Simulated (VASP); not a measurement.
# Zr (P6_3/mmc) in VASP: further runs

Zr is run at these levels: PBEsol; tasks: single point.

Program: VASP 6.6.1. These are calculated values, not measurements. Logs are shortened: lines on timing, memory, paths and dates and some standing lists are left out, and cuts for length are marked.

**1. The cell of the first run**

It takes space group P6_3/mmc (No. 194, hexagonal). Conventional cell: a = 3.161 Å, b = 3.161 Å, c = 5.091 Å, α = 90.00°, β = 90.00°, γ = 120.00°. Zr (site symmetry -6m2) has 12 Zr at 3.13 to 3.16 Å within 4.1 Å.

**2. Single point, PBEsol**

INCAR

```
PREC     = Accurate       # precision mode
ENCUT    = 520            # plane-wave cutoff, eV
EDIFF    = 1E-6           # SCF threshold, eV
ISMEAR   = -1             # smearing method
SIGMA    = 0.08           # smearing width, eV
LREAL    = False          # projectors in reciprocal space
LASPH    = True           # aspherical terms in the spheres
NELM     = 100            # most SCF steps
ALGO     = Normal         # electronic algorithm
ISIF     = 2              # what is computed and relaxed
LWAVE    = False          # write WAVECAR
LCHARG   = True           # write CHGCAR
GGA      = PS             # functional
LELF     = True           # ELF
LVHAR    = True         
NBANDS   = 19             # bands
```

KPOINTS

```
Automatic mesh
0
Gamma
  18 18 10
```

POSCAR

```
Zr
1.0
    3.1609217607      0.0000000000      0.0000000000
   -1.5804608804      2.7374385442      0.0000000000
    0.0000000000      0.0000000000      5.0909611236
Zr
2
Direct
    0.3333333333      0.6666666667      0.2500000000
    0.6666666667      0.3333333333      0.7500000000
```

Potentials or basis: VASP PAW PBE potentials, release 64 (Zr_sv).

Started as:

```bash
$ cat potpaw_PBE.64/Zr_sv/POTCAR > POTCAR
$ mpirun -np 1 vasp_std > vasp.out
```

OUTCAR:

```text
PREC = Accurate
   ENCUT = 520
   EDIFF = 1E-6
   ISMEAR = -1
   LREAL = False
   LASPH = True
   NELM = 100
   ISIF = 2
   GGA = PS

 ion  position               nearest neighbor table
   1  0.333  0.667  0.250-   2 3.13   2 3.13   2 3.13   2 3.13   2 3.13   2 3.13
   2  0.667  0.333  0.750-   1 3.13   1 3.13   1 3.13   1 3.13   1 3.13   1 3.13

  LATTYP: Found a hexagonal cell.
 ALAT       =     3.1609217607
 C/A-ratio  =     1.6105938422

  Lattice vectors:

 A1 = (   3.1609217607,   0.0000000000,   0.0000000000)
 A2 = (  -1.5804608804,   2.7374385442,   0.0000000000)
 A3 = (   0.0000000000,   0.0000000000,   5.0909611236)

Analysis of symmetry for initial positions (statically):
=====================================================================
 Subroutine PRICEL returns:
 Original cell was already a primitive cell.

 Routine SETGRP: Setting up the symmetry group for a
 hexagonal supercell.

 Subroutine GETGRP returns: Found 24 space group operations
 (whereof 12 operations were pure point group operations)
 out of a pool of 24 trial point group operations.

The static configuration has the point symmetry D_3d.
 The point group associated with its full space group is D_6h.

Analysis of symmetry for dynamics (positions and initial velocities):
=====================================================================
 Subroutine PRICEL returns:
 Original cell was already a primitive cell.

 Routine SETGRP: Setting up the symmetry group for a
 hexagonal supercell.

 Subroutine GETGRP returns: Found 24 space group operations
 (whereof 12 operations were pure point group operations)
 out of a pool of 24 trial point group operations.

The dynamic configuration has the point symmetry D_3d.
 The point group associated with its full space group is D_6h.

 Subroutine INISYM returns: Found 24 space group operations
 (whereof 12 operations are pure point group operations),
 and found     1 'primitive' translations

----------------------------------------------------------------------------------------

                                     Primitive cell

  volume of cell :      44.0512

  direct lattice vectors                    reciprocal lattice vectors
     3.160921761  0.000000000  0.000000000     0.316363414  0.182652502  0.000000000
    -1.580460880  2.737438544  0.000000000     0.000000000  0.365305005  0.000000000
     0.000000000  0.000000000  5.090961124     0.000000000  0.000000000  0.196426564

  length of vectors
     3.160921761  3.160921761  5.090961124     0.365305005  0.365305005  0.196426564

  position of ions in fractional coordinates (direct lattice)
     0.333333333  0.666666667  0.250000000
     0.666666667  0.333333333  0.750000000

  ion indices of the primitive-cell ions
   primitive index   ion index
                 1           1
                 2           2

----------------------------------------------------------------------------------------

 KPOINTS: Automatic mesh

Automatic generation of k-mesh.
 Grid dimensions read from file:
 generate k-points for:   18   18   10

 Generating k-lattice:

  Cartesian coordinates                     Fractional coordinates (reciprocal lattice)
     0.017575745  0.010147361  0.000000000     0.055555556 -0.000000000  0.000000000
     0.000000000  0.020294722  0.000000000     0.000000000  0.055555556  0.000000000
     0.000000000  0.000000000  0.019642656     0.000000000  0.000000000  0.100000000

  Length of vectors
     0.020294722  0.020294722  0.019642656

  Shift w.r.t. Gamma in fractional coordinates (k-lattice)
     0.000000000  0.000000000  0.000000000

 Subroutine IBZKPT returns following result:
 ===========================================

 Found    222 irreducible k-points:

 Following reciprocal coordinates:
            Coordinates               Weight
  0.000000  0.000000  0.000000      1.000000
  0.055556  0.000000  0.000000      6.000000
  0.111111  0.000000  0.000000      6.000000
  0.166667  0.000000  0.000000      6.000000
  0.222222  0.000000  0.000000      6.000000
  0.277778  0.000000  0.000000      6.000000
[... 16 lines left out ...]
  0.333333  0.111111  0.000000     12.000000
  0.388889  0.111111  0.000000     12.000000
 [... further k-points ...]
   k-points           NKPTS =    222   k-points in BZ     NKDIM =    222   number of bands    NBANDS=     19
   number of dos      NEDOS =    301   number of ions     NIONS =      2
   total plane-waves  NPLWV =  23040
   dimension x,y,z NGX =    24 NGY =   24 NGZ =   40
   dimension x,y,z NGXF=    48 NGYF=   48 NGZF=   80
   ions per type =               2
   NGX,Y,Z   is equivalent  to a cutoff of  12.62, 12.62, 13.06 a.u.
   NGXF,Y,Z  is equivalent  to a cutoff of  25.25, 25.25, 26.12 a.u.
 SYSTEM =  unknown system
   PREC   = accura    normal or accurate (medium, high low for compatibility)
   ISTART =      0    job   : 0-new  1-cont  2-samecut
   ICHARG =      2    charge: 1-file 2-atom 10-const
   ISPIN  =      1    spin polarized calculation?
   LNONCOLLINEAR =      F non collinear calculations
   LSORBIT =      F    spin-orbit coupling
   LASPH  =      T    aspherical Exc in radial PAW
   ENCUT  =  520.0 eV  38.22 Ry    6.18 a.u.   5.88  5.88  9.47*2*pi/ulx,y,z
   NELM   =    100;   NELMIN=  2; NELMDL= -5     # of ELM steps
   EDIFF  = 0.1E-05   stopping-criterion for ELM
   LREAL  =      F    real-space projection
   EDIFFG = 0.1E-04   stopping-criterion for IOM
   NSW    =      0    number of steps for IOM
   IBRION =     -1    ionic relax: 0-MD 1-quasi-New 2-CG
   NFREE  =      0    steps in history (QN), initial steepest desc. (CG)
   ISIF   =      2    stress and relaxation
   ISYM   =      2    0-nonsym 1-usesym 2-fastsym
   POTIM  = 0.5000    time-step for ionic-motion
   TEBEG  =    0.0;   TEEND  =   0.0 temperature during run
   PSTRESS=    0.0 pullay stress
   NELECT =      24.0000    total number of electrons
   NUPDOWN=      -1.0000    fix difference up-down
   EMIN   =  10.00;   EMAX   =-10.00  energy-range for DOS
   EFERMI =   0.00;   METHOD = LEGACY
   ISMEAR =    -1;   SIGMA  =   0.08  broadening in eV -4-tet -1-fermi 0-gaus
   EFERMI_NEDOS =   21; number of points for ismear=-14 and -15
   IALGO  =     38    algorithm
   IMIX   =      4    mixing-type and parameters
     AMIX     =   0.40;   BMIX     =  1.00
     AMIX_MAG =   1.60;   BMIX_MAG =  1.00
  volume/ion in A,a.u.               =      22.03       148.64
  Fermi-wavevector in a.u.,A,eV,Ry     =   1.337086  2.526726 24.324474  1.787798
  Thomas-Fermi vector in A             =   2.465662
   LORBIT       =      0    0 simple, 1 ext, 2 COOP (PROOUT), +10 PAW based schemes
   GGA     = PS    functional components
   LHFCALC =     F    Hartree Fock is set to
   AEXX    =    0.0000 exact exchange contribution
   IVDW    =     0    specifies the selected vdW correction
   LEPSILON=     F    determine dielectric tensor
   LRPA    =     F    only Hartree local field effects (RPA)
 non-spin polarized calculation
  energy-cutoff  :      520.00
  volume of cell :       44.05
 maximum number of plane-waves:      1200
 NGX is ok and might be reduce to    24

 number of electron      23.9999999 magnetization

 Free energy of the ion-electron system (eV)
  ---------------------------------------------------
  ext. energy  EPLUGINS =         0.00000000
  ---------------------------------------------------
  free energy    TOTEN  =       -18.17766373 eV

  energy without entropy =      -18.13405818  energy(sigma->0) =      -18.15586095

 E-fermi :   9.4738     XC(G=0): -11.4581

 val. band max:        9.4724733800   @ k =   0.1667   0.0000   0.3000
 cond. band min:       9.4754160485   @ k =   0.1667   0.1667   0.4000
 fundamental gap:      0.0029426685
 Fermi energy:         9.4738140023

 k-point     1 :       0.0000    0.0000    0.0000
  band No.  band energies     occupation
      1     -39.1339      2.00000
      2     -38.9457      2.00000
      3     -17.7789      2.00000
      4     -16.7384      2.00000
      5     -16.7384      2.00000
      6     -16.5917      2.00000
[... 11 lines left out ...]
     18      11.8128      0.00000
     19      14.2230      0.00000

 k-point     2 :       0.0556    0.0000    0.0000
  band No.  band energies     occupation
      1     -39.1294      2.00000
      2     -38.9436      2.00000
      3     -17.7676      2.00000
      4     -16.7650      2.00000
      5     -16.7470      2.00000
      6     -16.6068      2.00000
[... 11 lines left out ...]
     18      11.7267      0.00000
     19      14.2874      0.00000

 k-point     3 :       0.1111    0.0000    0.0000
  band No.  band energies     occupation
      1     -39.1161      2.00000
      2     -38.9377      2.00000
      3     -17.7341      2.00000
      4     -16.8416      2.00000
      5     -16.7711      2.00000
      6     -16.6853      2.00000
[... 11 lines left out ...]
     18      11.5044      0.00000
     19      14.4455      0.00000

 k-point     4 :       0.1667    0.0000    0.0000
  band No.  band energies     occupation
      1     -39.0953      2.00000
      2     -38.9290      2.00000
      3     -17.6806      2.00000
      4     -16.9587      2.00000
      5     -16.8071      2.00000
      6     -16.8023      2.00000
[... 11 lines left out ...]
     18      11.8223      0.00000
     19      14.6333      0.00000

 k-point     5 :       0.2222    0.0000    0.0000
  band No.  band energies     occupation
      1     -39.0691      2.00000
      2     -38.9189      2.00000
      3     -17.6104      2.00000
      4     -17.1018      2.00000
      5     -16.9410      2.00000
      6     -16.8496      2.00000
[... 11 lines left out ...]
     18      12.3519      0.00000
     19      14.8047      0.00000

 k-point     6 :       0.2778    0.0000    0.0000
  band No.  band energies     occupation
      1     -39.0399      2.00000
      2     -38.9093      2.00000
      3     -17.5282      2.00000
      4     -17.2530      2.00000
      5     -17.0836      2.00000
      6     -16.8934      2.00000
[... 11 lines left out ...]
     18      12.9856      0.00000
     19      14.9392      0.00000

 k-point     7 :       0.3333    0.0000    0.0000
  band No.  band energies     occupation
      1     -39.0107      2.00000
      2     -38.9018      2.00000
      3     -17.4401      2.00000
      4     -17.3937      2.00000
      5     -17.2133      2.00000
      6     -16.9336      2.00000
[... 11 lines left out ...]
     18      13.6778      0.00000
     19      15.0332      0.00000

 k-point     8 :       0.3889    0.0000    0.0000
  band No.  band energies     occupation
      1     -38.9847      2.00000
      2     -38.8978      2.00000
      3     -17.5074      2.00000
      4     -17.3552      2.00000
      5     -17.3165      2.00000
      6     -16.9656      2.00000
[... 256 lines left out ...]
 k-point    20 :       0.1667    0.1111    0.0000
  band No.  band energies     occupation
      1     -39.0586      2.00000
      2     -38.9152      2.00000
      3     -17.5814      2.00000
      4     -17.1108      2.00000
      5     -17.0416      2.00000
      6     -16.8333      2.00000
[... 11 lines left out ...]
     18      12.8011      0.00000
     19      14.7011      0.00000

 k-point    21 :       0.2222    0.1111    0.0000
  band No.  band energies     occupation
      1     -39.0306      2.00000
      2     -38.9066      2.00000
      3     -17.5013      2.00000
      4     -17.2478      2.00000
      5     -17.1465      2.00000
      6     -16.8978      2.00000
[... 11 lines left out ...]
     18      13.5288      0.00000
     19      14.7805      0.00000

 k-point    22 :       0.2778    0.1111    0.0000
  band No.  band energies     occupation
      1     -39.0026      2.00000
      2     -38.9002      2.00000
      3     -17.4150      2.00000
      4     -17.3787      2.00000
      5     -17.2388      2.00000
      6     -16.9592      2.00000
[... 11 lines left out ...]
     18      14.3246      0.00000
     19      14.8391      0.00000

 k-point    23 :       0.3333    0.1111    0.0000
  band No.  band energies     occupation
      1     -38.9775      2.00000
      2     -38.8970      2.00000
      3     -17.4844      2.00000
      4     -17.3309      2.00000
      5     -17.3128      2.00000
      6     -17.0087      2.00000
[... 11 lines left out ...]
     18      14.8753      0.00000
     19      15.1348      0.00000

 k-point    24 :       0.3889    0.1111    0.0000
  band No.  band energies     occupation
      1     -38.9590      2.00000
      2     -38.8970      2.00000
      3     -17.5528      2.00000
      4     -17.3609      2.00000
      5     -17.2627      2.00000
      6     -17.0404      2.00000
[... 11 lines left out ...]
     18      14.8938      0.00000
     19      15.8610      0.00000

 [... further k-points ...]

------------------------ aborting loop because EDIFF is reached ----------------------------------------

  FORCE on cell =-STRESS in cart. coord.  units (eV):
  Direction    XX          YY          ZZ          XY          YZ          ZX
  --------------------------------------------------------------------------------------
  -------------------------------------------------------------------------------------
  Total        0.5636283      0.5636283      0.5754888     -0.0000000     -0.0000000      0.0000000
  in kB       20.4996049     20.4996049     20.9309788     -0.0000000     -0.0000000      0.0000000
  external PRESSURE =      20.6433962 kB  Pullay stress =       0.0000000 kB

 VOLUME and BASIS-vectors are now :
 -----------------------------------------------------------------------------
  energy-cutoff  :      520.00
  volume of cell :       44.05
      direct lattice vectors                 reciprocal lattice vectors
     3.160921761  0.000000000  0.000000000     0.316363414  0.182652502  0.000000000
    -1.580460880  2.737438544  0.000000000     0.000000000  0.365305005  0.000000000
     0.000000000  0.000000000  5.090961124     0.000000000  0.000000000  0.196426564

 POSITION                                       TOTAL-FORCE (eV/Angst)
 -----------------------------------------------------------------------------------
     -0.00000      1.82496      1.27274         0.000000     -0.000000      0.000000
      1.58046      0.91248      3.81822        -0.000000      0.000000      0.000000
 -----------------------------------------------------------------------------------
    total drift:                               -0.000000      0.000000     -0.000000

  FREE ENERGIE OF THE ION-ELECTRON SYSTEM (eV)
  ---------------------------------------------------
  free  energy   TOTEN  =       -18.1776637297 eV

  energy  without entropy=      -18.1340581752  energy(sigma->0) =      -18.15586095
```

Run time: 2.1 min. Hardware: 1 thread of Oxide Virtual Turin-like, shared host; peak memory 0.24 GiB.

What came out:

```yaml
Free_energy: -18.1777 eV
Pressure: 2.1 GPa
Band_gap_on_the_k_mesh: zero (bands 12 and 13 overlap by 1.23 eV)
```

Levels at points of the mesh, in eV from the Fermi level:
| k point | band 8 | band 9 | band 10 | band 11 | band 12 | band 13 | band 14 | band 15 | band 16 | band 17 |
| --- | --- | --- | --- | --- | --- | --- | --- | --- | --- | --- |
| (0.00, 0.00, 0.00) | -26.05 | -5.75 | -3.18 | 0.90 | 0.90 | 0.95 | 1.34 | 1.63 | 1.63 | 2.34 |
| (0.50, 0.00, 0.00) | -26.19 | -2.76 | -2.58 | -2.31 | -0.02 | 0.60 | 0.80 | 1.52 | 5.33 | 5.66 |
| (0.00, 0.00, 0.50) | -26.13 | -3.99 | -3.99 | 0.01 | 0.01 | 0.82 | 0.82 | 0.82 | 0.82 | 4.22 |
| (0.50, 0.00, 0.50) | -26.33 | -3.03 | -3.03 | -1.18 | -1.18 | 1.88 | 1.88 | 2.38 | 2.38 | 5.57 |

Caveat: the PAW data sets were made with another functional, which shifts forces and pressure a little.

(Part 1 of 2 ends here.)

The gap in the log of VASP goes by the Fermi energy; the results here count the filled bands.